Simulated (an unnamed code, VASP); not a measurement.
## VSi2: VASP beside the unnamed code

```xyz
9
Lattice="4.5651 0.0000 0.0000 -2.2826 3.9535 0.0000 0.0000 0.0000 6.3684" Properties=species:S:1:pos:R:3 pbc="T T T"
V     2.2826    0.0000    0.0000
V     1.1413    1.9768    4.2456
V    -1.1413    1.9768    2.1228
Si    0.0000    1.2875    0.0000
Si    3.4501    0.6438    4.2456
Si    1.1675    3.3098    2.1228
Si    2.2826    2.6660    0.0000
Si   -1.1675    3.3098    4.2456
Si    1.1150    0.6438    2.1228
```

Alike in both runs: functional PBE; k mesh 12 × 12 × 6; occupations gaussian, width 0.1 eV; no spin polarisation.

The unnamed code relaxed the structure, and its values are those at the end. VASP's run is a single point on that final structure, the one shown.

|  | VASP | unnamed code |
| --- | --- | --- |
| version | VASP 6.6.1 | unnamed code |
| potentials or method | VASP PAW PBE potentials, release 64 (V_sv, Si) | scalar-relativistic, plane waves, PAW |
| plane-wave cutoff (eV) | 520 | 420 |
| valence electrons in the cell | 63 | 63 |

```tsv
	VASP	unnamed code	unnamed code less VASP
gap on the k mesh at the Fermi level (eV)	none	none	-
pressure (GPa)	0.0	0.0	-0.02
```

A gap of «none» marks a metal or a gap that the smearing closes. The functional is the same, so the differences come from potentials, cutoffs and numerics.

Time and hardware:

|  | VASP | unnamed code |
| --- | --- | --- |
| wall time | not given | 156 s |
| run on | 1 core | 1 thread |
| processor | Intel Xeon Platinum 8488C (Sapphire Rapids) | Arm Neoverse V2 |
| launch command | `mpirun -np 1 vasp_std > vasp.out` | `dft run input.yaml --threads 1 --pin off --max-ram 2560MiB --backend cpu --events-out ev --progress --plain --runs-dir out` |

Each run was timed once on a shared host, so it is rough. The unnamed code's time covers its whole relaxation, of 4 steps. The unnamed code was a development build.
